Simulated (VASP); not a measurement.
**YTl2: relaxation of cell and atoms with PBE**

The system is YTl2.

```
Y Tl
1.0
     0.00000    3.46362    3.46362
     3.46362    0.00000    3.46362
     3.46362    3.46362    0.00000
Y Tl
1 2
Direct
  0.00000 0.00000 0.00000
  0.25000 0.25000 0.25000
  0.75000 0.75000 0.75000
```

```json
{
 "Program": "VASP 6.6.1",
 "Task": "relaxation of cell and atoms",
 "Functional": "PBE",
 "Potentials or basis": "VASP PAW PBE potentials, release 64 (Y_sv, Tl_d)",
 "Cutoff": "500 eV",
 "k mesh": "4 × 4 × 4",
 "Occupations": "gaussian, width 0.1 eV",
 "Spin": "no spin polarisation",
 "Dipole correction": "no",
 "Further INCAR settings": "ALGO = Normal; EDIFF = 1e-07; IBRION = 2; EDIFFG = -0.04; NSW = 90; ISIF = 3"
}
```

| Item | Value |
| --- | --- |
| Relaxed volume | 32.45 Å³/atom |
| Relaxed cell | a = 5.164 Å, b = 5.164 Å, c = 5.164 Å, α = 60.00°, β = 60.00°, γ = 60.00° |
| Space group after relaxing (to 0.1 Å) | Fm-3m (No. 225) |
| Energy gained by relaxing | 107.2 meV/atom |
| Ionic steps | 3 |
| Pressure after relaxing | 0.0 GPa |
| Band gap on the k mesh | zero (an odd number of electrons rules out a gap without spin polarisation) |

Step by step:
| step | energy change (eV) | largest force (eV/Å) | pressure (GPa) | volume (Å³) |
| --- | --- | --- | --- | --- |
| 1 | 0.0000 | 0.0000 | 8.18 | 83.10 |
| 2 | -0.3049 | 0.0000 | -1.33 | 101.31 |
| 3 | -0.3216 | 0.0000 | 0.03 | 97.35 |

Final structure:
```
Y Tl
1.0
     0.00000    3.65118    3.65118
     3.65118    0.00000    3.65118
     3.65118    3.65118    0.00000
Y Tl
1 2
Direct
  0.00000 0.00000 0.00000
  0.25000 0.25000 0.25000
  0.75000 0.75000 0.75000
```

Levels at points of the mesh, in eV from the Fermi level:
```tsv
k point	band 16	band 17	band 18	band 19	band 20	band 21
(0.00, 0.00, 0.00)	-3.43	-1.13	-1.13	-1.13	1.89	1.89
(0.50, 0.00, 0.00)	-6.19	-0.41	-0.41	0.44	1.52	1.75
(0.50, 0.50, 0.00)	-5.44	-2.92	-0.59	-0.59	1.48	1.48
```

It took 55 s on 1 thread of Intel Xeon 8481C, on a shared host, peak memory 0.22 GiB.

Caveat: the k points lie up to 0.37 Å⁻¹ apart in the final cell, too coarse for converged energies and pressures of a metal; the volume moved by over 15 % at a fixed basis, so the end points are rough; spin-orbit coupling is left out, which moves the levels of the heavy elements.
